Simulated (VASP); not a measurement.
# GaAs (F-43m) in VASP: notebook, part 2 of 2

VASP 6.6.1. The steps go on from the part before.

## Step 3: Single point, r2SCAN

This run uses another cell than the first one, of 22.57 Å³/atom.

The input, POSCAR:

```
GaAs
1.0
    0.0000000000      2.8259352812      2.8259352812
    2.8259352812      0.0000000000      2.8259352812
    2.8259352812      2.8259352812      0.0000000000
Ga As
1 1
Direct
    0.0000000000      0.0000000000      0.0000000000
    0.2500000000      0.2500000000      0.2500000000
```

The input, INCAR.step1:

```
PREC = Accurate
ENCUT = 520
ISMEAR = 0
SIGMA = 0.05
LREAL = F
LASPH = T
NELM = 80
NBANDS = 16
GGA = PE
ALGO = Normal
EDIFF = 1E-4
LWAVE = T
LCHARG = F
```

The input, INCAR.step2:

```
PREC = Accurate
ENCUT = 520
EDIFF = 1E-6
ISMEAR = 0
SIGMA = 0.05
LREAL = F
LASPH = T
NELM = 80
ALGO = Normal
ISIF = 2
LWAVE = F
LCHARG = F
METAGGA = R2SCAN
LMIXTAU = T
NBANDS = 16
ISTART = 1
```

The input, KPOINTS:

```
regular mesh
0
Gamma
  6 6 6
```

Potentials or basis: VASP PAW PBE potentials, release 64 (Ga_d, As).

On the command line:

```bash
$ cat potpaw_PBE.64/Ga_d/POTCAR potpaw_PBE.64/As/POTCAR > POTCAR
$ cp INCAR.step1 INCAR
$ mpirun -np 1 vasp_std > vasp.out
$ cp INCAR.step2 INCAR
$ mpirun -np 1 vasp_std > vasp.out
```

OUTCAR:

```text
PREC = Accurate
   ENCUT = 520
   EDIFF = 1E-6
   ISMEAR = 0
   LREAL = F
   LASPH = T
   NELM = 80
   ISIF = 2
   METAGGA = R2SCAN
   ISTART = 1

 ion  position               nearest neighbor table
   1  0.000  0.000  0.000-   2 2.45   2 2.45   2 2.45   2 2.45
   2  0.250  0.250  0.250-   1 2.45   1 2.45   1 2.45   1 2.45

  LATTYP: Found a face centered cubic cell.
 ALAT       =     5.6518705624

  Lattice vectors:

 A1 = (   0.0000000000,   2.8259352812,   2.8259352812)
 A2 = (   2.8259352812,   0.0000000000,   2.8259352812)
 A3 = (   2.8259352812,   2.8259352812,   0.0000000000)

Analysis of symmetry for initial positions (statically):
=====================================================================
 Subroutine PRICEL returns:
 Original cell was already a primitive cell.

 Routine SETGRP: Setting up the symmetry group for a
 face centered cubic supercell.

 Subroutine GETGRP returns: Found 24 space group operations
 (whereof 24 operations were pure point group operations)
 out of a pool of 48 trial point group operations.

The static configuration has the point symmetry T_d .

Analysis of symmetry for dynamics (positions and initial velocities):
=====================================================================
 Subroutine PRICEL returns:
 Original cell was already a primitive cell.

 Routine SETGRP: Setting up the symmetry group for a
 face centered cubic supercell.

 Subroutine GETGRP returns: Found 24 space group operations
 (whereof 24 operations were pure point group operations)
 out of a pool of 48 trial point group operations.

The dynamic configuration has the point symmetry T_d .

 Subroutine INISYM returns: Found 24 space group operations
 (whereof 24 operations are pure point group operations),
[... 101 lines left out ...]
   EFERMI =   0.00;   METHOD = LEGACY
   ISMEAR =     0;   SIGMA  =   0.05  broadening in eV -4-tet -1-fermi 0-gaus
   EFERMI_NEDOS =   21; number of points for ismear=-14 and -15
   IALGO  =     38    algorithm
   IMIX   =      4    mixing-type and parameters
     AMIX     =   0.40;   BMIX     =  1.00
     AMIX_MAG =   1.60;   BMIX_MAG =  1.00
  volume/ion in A,a.u.               =      22.57       152.29
  Fermi-wavevector in a.u.,A,eV,Ry     =   1.205018  2.277153 19.756583  1.452068
  Thomas-Fermi vector in A             =   2.340726
   LORBIT       =      0    0 simple, 1 ext, 2 COOP (PROOUT), +10 PAW based schemes
   METAGGA = R2SCAN    functional components
   LHFCALC =     F    Hartree Fock is set to
   AEXX    =    0.0000 exact exchange contribution
   IVDW    =     0    specifies the selected vdW correction
   LEPSILON=     F    determine dielectric tensor
   LRPA    =     F    only Hartree local field effects (RPA)
 non-spin polarized calculation
 Gauss-broadening in eV      SIGMA  =   0.05
  energy-cutoff  :      520.00
  volume of cell :       45.14
 maximum number of plane-waves:      1243
 NGX is ok and might be reduce to    30

 number of electron      17.9999996 magnetization

 Free energy of the ion-electron system (eV)
  ---------------------------------------------------
  ext. energy  EPLUGINS =         0.00000000
  ---------------------------------------------------
  free energy    TOTEN  =       -27.03538304 eV

  energy without entropy =      -27.03538304  energy(sigma->0) =      -27.03538304

 E-fermi :   3.9005     XC(G=0): -10.2574

 val. band max:        3.6947774582   @ k =   0.0000   0.0000   0.0000
 cond. band min:       4.6980132040   @ k =   0.0000   0.0000   0.0000
 fundamental gap:      1.0032357458
 Fermi energy:         3.9005365841

 k-point     1 :       0.0000    0.0000    0.0000
  band No.  band energies     occupation
      1     -11.5512      2.00000
      2     -11.5512      2.00000
      3     -11.5512      2.00000
      4     -11.4616      2.00000
      5     -11.4616      2.00000
      6      -9.5225      2.00000
[... 281 lines left out ...]
      3     -11.5020      2.00000
      4     -11.4778      2.00000
      5     -11.4538      2.00000
      6      -6.8438      2.00000
[... 8 lines left out ...]
     15      16.5727      0.00000
     16      17.8545      0.00000

------------------------ aborting loop because EDIFF is reached ----------------------------------------

  FORCE on cell =-STRESS in cart. coord.  units (eV):
  Direction    XX          YY          ZZ          XY          YZ          ZX
  --------------------------------------------------------------------------------------
  -------------------------------------------------------------------------------------
  Total        0.1887221      0.1887221      0.1887221     -0.0000000      0.0000000     -0.0000000
  in kB        6.6991036      6.6991036      6.6991036     -0.0000000      0.0000000     -0.0000000
  external PRESSURE =       6.6991036 kB  Pullay stress =       0.0000000 kB

 VOLUME and BASIS-vectors are now :
 -----------------------------------------------------------------------------
  energy-cutoff  :      520.00
  volume of cell :       45.14
      direct lattice vectors                 reciprocal lattice vectors
     0.000000000  2.825935281  2.825935281    -0.176932573  0.176932573  0.176932573
     2.825935281  0.000000000  2.825935281     0.176932573 -0.176932573  0.176932573
     2.825935281  2.825935281  0.000000000     0.176932573  0.176932573 -0.176932573

 POSITION                                       TOTAL-FORCE (eV/Angst)
 -----------------------------------------------------------------------------------
      0.00000      0.00000      0.00000        -0.000000     -0.000000     -0.000000
      1.41297      1.41297      1.41297         0.000000      0.000000      0.000000
 -----------------------------------------------------------------------------------
    total drift:                                0.000001      0.000001      0.000001

  FREE ENERGIE OF THE ION-ELECTRON SYSTEM (eV)
  ---------------------------------------------------
  free  energy   TOTEN  =       -27.0353830405 eV

  energy  without entropy=      -27.0353830405  energy(sigma->0) =      -27.03538304
```

OUTCAR.step1:

```text
PREC = Accurate
   ENCUT = 520
   ISMEAR = 0
   LREAL = F
   LASPH = T
[... 514 lines left out ...]
 -----------------------------------------------------------------------------------
      0.00000      0.00000      0.00000         0.000000      0.000000      0.000000
      1.41297      1.41297      1.41297        -0.000000     -0.000000     -0.000000
 -----------------------------------------------------------------------------------
    total drift:                                0.000002      0.000002      0.000002

  FREE ENERGIE OF THE ION-ELECTRON SYSTEM (eV)
  ---------------------------------------------------
  free  energy   TOTEN  =        -8.2259985406 eV

  energy  without entropy=       -8.2259985406  energy(sigma->0) =       -8.22599854
```

Wall time 39 s (1 thread of AMD EPYC 7R13 (Zen 3), shared host); peak memory 0.14 GiB.

What came out:

```
Free energy            : -27.0354 eV
Pressure               : 0.7 GPa
Band gap on the k mesh : 1.00 eV
```

Levels at points of the mesh, in eV from the valence-band top:
| k point | band 6 | band 7 | band 8 | band 9 | band 10 | band 11 | band 12 | band 13 |
| --- | --- | --- | --- | --- | --- | --- | --- | --- |
| (0.00, 0.00, 0.00) | -13.22 | 0.00 | 0.00 | 0.00 | 1.00 | 4.04 | 4.04 | 4.04 |
| (0.50, 0.00, 0.00) | -11.36 | -6.82 | -1.19 | -1.19 | 1.36 | 4.98 | 4.98 | 8.29 |
| (0.50, 0.50, 0.00) | -10.58 | -7.00 | -2.78 | -2.78 | 1.75 | 1.95 | 10.87 | 10.87 |

Caveat: the PAW data sets were made with another functional, which shifts forces and pressure a little. A k mesh can miss the band edges.
